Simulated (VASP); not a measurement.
TiTe2, 3 atoms in the cell. Symmetry: P-3m1, No. 164, trigonal system. The conventional cell has a = 3.966 Å, b = 3.966 Å, c = 6.823 Å, α = 90.00°, β = 90.00°, γ = 120.00°. Within 3.8 Å of Ti (site symmetry -3m) lie 6 Te at 2.91 Å. Te (site symmetry 3m) has 3 Ti at 2.91 Å within 3.8 Å.  This cell differs from its parent crystal: strain +0.050 along x and y, +0.050 along z.

* Program: VASP 6.6.1
* Task: single point
* Functional: PBE
* Potentials or basis: VASP PAW PBE potentials, release 64 (Ti_sv, Te)
* Cutoff: 520 eV
* k mesh: 12 × 12 × 8
* Occupations: gaussian, width 0.15 eV
* Spin: no spin polarisation
* Dipole correction: no
* Further INCAR settings: ALGO = Normal; EDIFF = 1e-07; NBANDS = 19

Potentials or basis: VASP PAW PBE potentials, release 64 (Ti_sv, Te).

Run with:

```console
$ cat potpaw_PBE.64/Ti_sv/POTCAR potpaw_PBE.64/Te/POTCAR > POTCAR
$ mpirun -np 1 vasp_std > vasp.out
```

Hardware: 1 thread of Intel(R) Xeon(R) 6975P-C (Granite Rapids), with other jobs on the host.

Problem. How long does it take, and how much memory?

Solution. Wall time 2.1 min on 1 thread of Intel(R) Xeon(R) 6975P-C (Granite Rapids), with other jobs on the host, peak memory 0.38 GiB. Counts: scf iterations 19, k points 131.
